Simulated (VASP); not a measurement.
Write the native input for VASP 6.6.1 that does the following.

| Property | Result |
| --- | --- |
| Task | electric field gradients |
| Functional | PBE |
| Potentials or basis | VASP PAW PBE potentials, release 64 (Mg_sv, Si, O) |
| Cutoff | 750 eV |
| k mesh | 7 × 7 × 4 |
| Occupations | fermi-dirac, width 0.05 eV |
| Spin | no spin polarisation |
| Dipole correction | no |
| Mended | yes |
| Further INCAR settings | ALGO = Normal; EDIFF = 1e-08; NBANDS = 59 |

The structure of Mg3Si2O9 lies in POSCAR:

```
Mg3Si2O9
1.0
    5.3329984938      0.0000000000      0.0000000000
   -2.6664992469      4.6185121740      0.0000000000
    0.0000000000      0.0000000000      7.3240000000
Mg Si O
3 2 9
Direct
    0.3327050000      0.0000000000      0.4560000000
    0.0000000000      0.3327050000      0.4560000000
    0.6672950000      0.6672950000      0.4560000000
    0.3333333333      0.6666666667      0.0770000000
    0.6666666667      0.3333333333      0.0770000000
    0.3333333333      0.6666666667      0.2918000000
    0.6666666667      0.3333333333      0.2918000000
    0.5010050000      0.0000000000      0.9930000000
    0.0000000000      0.5010050000      0.9930000000
    0.4989950000      0.4989950000      0.9930000000
    0.6620050000      0.0000000000      0.5920000000
    0.0000000000      0.6620050000      0.5920000000
    0.3379950000      0.3379950000      0.5920000000
    0.0000000000      0.0000000000      0.3030000000
```

The input as run:

INCAR

```
SYSTEM = Mg3Si2O9
PREC = Accurate
ENCUT = 750
EDIFF = 1E-8
ISMEAR = -1
SIGMA = 0.05
LREAL = .FALSE.
LASPH = .TRUE.
NELM = 120
ALGO = Normal
ISIF = 2
LWAVE = .FALSE.
LCHARG = .FALSE.
GGA = PE
LEFG = .TRUE.
NBANDS = 59
GGA_COMPAT = .FALSE.
```

KPOINTS

```
regular mesh
0
G
  7 7 4
  0 0 0
```

Potentials or basis: VASP PAW PBE potentials, release 64 (Mg_sv, Si, O).

Command:

```sh
$ cat potpaw_PBE.64/Mg_sv/POTCAR potpaw_PBE.64/Si/POTCAR potpaw_PBE.64/O/POTCAR > POTCAR
$ mpirun -np 1 vasp_std > vasp.out
```

Results of the run:

* Pressure: 0.7 GPa
* Largest force: 3.092 eV/Å
* Band gap on the k mesh: zero (bands 46 and 47 overlap by 0.20 eV)
* Largest electric field gradient by atom: Mg +9.4; Si -22.4; O +31.1, +80.3, +90.3, +122.7 (each value once) V/Å²

Caveat: without QUAD_EFG the Cq values of the log hold for a quadrupole moment of 1 mb, not for the nuclei; forces of over 1 eV/Å act on the atoms, so gaps and moduli don't describe the material at rest.

Run time: 13 min on 1 thread of AMD EPYC 7R13 Processor (Zen 3), with other jobs on the host, peak memory 0.62 GiB.
